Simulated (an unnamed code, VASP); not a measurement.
## Ni2Os in VASP and in the unnamed code

File INCAR:

```
ALGO     = Normal         # electronic algorithm
EDIFF    = 1E-6           # SCF threshold, eV
EDIFFG   = -0.04          # ionic threshold
ENCUT    = 600            # plane-wave cutoff, eV
GGA      = PE             # functional
IBRION   = 2              # ionic algorithm
ISIF     = 3              # what is computed and relaxed
ISMEAR   = 0              # smearing method
LASPH    = T              # aspherical terms in the spheres
LCHARG   = F              # write CHGCAR
LREAL    = F              # projectors in reciprocal space
LWAVE    = F              # write WAVECAR
NELM     = 80             # most SCF steps
NSW      = 90             # ionic steps
PREC     = Accurate       # precision mode
SIGMA    = 0.1            # smearing width, eV
```

KPOINTS

```
k-points
0
Gamma
  6 6 6
```

File POSCAR:

```
Ni2Os
1.0
    3.2028985964      0.0000000000      0.0000000000
   -1.6014492982      2.7737915502      0.0000000000
    0.0000000000      0.0000000000      3.4582792153
Ni Os
2 1
Direct
    0.3333333333      0.6666666667      0.5000000000
    0.6666666667      0.3333333333      0.5000000000
    0.0000000000      0.0000000000      0.0000000000
```

Input for the unnamed code:

```yaml
crystal:
  lattice:
    - [3.2028985964, 0.0, 0.0]
    - [-1.6014492982, 2.7737915502, 0.0]
    - [0.0, 0.0, 3.4582792153]
  atoms:
    - { symbol: Ni, position: [0.3333333333, 0.6666666667, 0.5] }
    - { symbol: Ni, position: [0.6666666667, 0.3333333333, 0.5] }
    - { symbol: Os, position: [0.0, 0.0, 0.0] }
basis:
  ecutwfc: 420
kpoints:
  mp_grid: { grid: [6, 6, 6] }
hamiltonian:
  xc: pbe
scf:
  occupations: { method: gaussian, width: 0.1 }
  lower_state_search: "off"
output:
  forces: true
  stress: true
  eigenvalues: true
relax:
  adjacent_minimum: "off"
  f_tol: 0.04
  max_steps: 70
  cell: { stress_tol: 0.4 }
```

Alike in both runs: task relaxation of cell and atoms; functional PBE; k mesh 6 × 6 × 6; occupations gaussian, width 0.1 eV; no spin polarisation.

```csv
,VASP,unnamed code
version,VASP 6.6.1,unnamed code
potentials or method,"VASP PAW PBE potentials, release 64 (Ni, Os), cutoff 600 eV","scalar-relativistic, plane waves, PAW"
valence electrons in the cell,28,52
```

VASP gave:

| Quantity | Value |
| --- | --- |
| gap on the k mesh at the Fermi level, each at its own relaxed structure (eV) | none |
| relaxed volume (Å³/atom) | 11.99 |
| relaxed length of the cell vector where the two differ most in proportion (Å) | 4.045 |

Q: What did the unnamed code give for the same quantities?

A: gap on the k mesh at the Fermi level, each at its own relaxed structure (eV): none; relaxed volume (Å³/atom): 12.01; relaxed length of the cell vector where the two differ most in proportion (Å): 4.049.

A gap of «none» marks a metal or a gap that the smearing closes. VASP's potentials hold 28 valence electrons a cell and the unnamed code's 52, so a difference there can come from the potentials and not from the codes.

The k mesh is coarse, so the values compare programs but aren't converged. Spin-orbit coupling is off throughout. Noted on VASP's run: the volume moved by over 15 %.

Time and hardware:

- unnamed code: 50 s of wall time on 1 thread of an Intel Xeon Platinum 8259CL (Skylake/Cascade Lake), started by `dft run input.yaml --threads 1 --pin off --max-ram 2560MiB --backend cpu --events-out ev --progress --plain --runs-dir out`.

Each time is that of a single run on a host shared with other jobs, which can slow it. The unnamed code's time covers its whole relaxation, of 15 steps. The unnamed code was a development build. These times show the scale of the cost.
